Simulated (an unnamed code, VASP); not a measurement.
**Two plane-wave programs on Ni**

```
Ni
1.0
     2.44688    0.00000    0.00000
    -1.22344    2.11906    0.00000
     0.00000    0.00000   14.02302
Ni
7
Direct
  0.00000 0.00000 0.00015
  0.33333 0.66667 0.14332
  0.66667 0.33333 0.28579
  0.00000 0.00000 0.42849
  0.33333 0.66667 0.57096
  0.66667 0.33333 0.71413
  0.33333 0.66667 0.85714
```

Alike in both runs: functional PBEsol; k mesh 18 × 18 × 3; occupations gaussian, width 0.1 eV; collinear spin.

The unnamed code relaxed the structure, and its values are those at the end. VASP's run is a single point on that final structure, the one shown.

|  | VASP | unnamed code |
| --- | --- | --- |
| version | VASP 6.6.1 | unnamed code |
| potentials or method | VASP PAW PBE potentials, release 64 (Ni) | scalar-relativistic, plane waves, PAW |
| plane-wave cutoff (eV) | 520 | 420 |
| valence electrons in the cell | 70 | 126 |

```tsv
	VASP	unnamed code	unnamed code less VASP
gap on the k mesh at the Fermi level (eV)	none	none	-
pressure (GPa)	-0.1	0.0	+0.04
net moment per atom (μB)	0.61	0.62	+0.008
size of the moment on the site where the two differ most (μB)	0.62	0.66	+0.037
```

VASP's potentials were made for PBE, not for PBEsol. Site moments also hang on the region over which each program counts them. A gap of «none» marks a metal or a gap that the smearing closes. With one functional, cell and mesh, what is left measures potentials, basis and numerics. VASP's potentials hold 70 valence electrons a cell and the unnamed code's 126, so a difference there can come from the potentials and not from the codes.

Run times:

- unnamed code: 6.7 min of wall time on 2 threads of an AMD EPYC (Zen 3), started by `dft run input.yaml --threads 2 --pin off --max-ram 5120MiB --backend cpu --events-out ev --progress --plain --runs-dir out`.

Each time is that of a single run on a host shared with other jobs, which can slow it. The unnamed code's time covers its whole relaxation, of 4 steps. The unnamed code was a development build. These times show the scale of the cost.
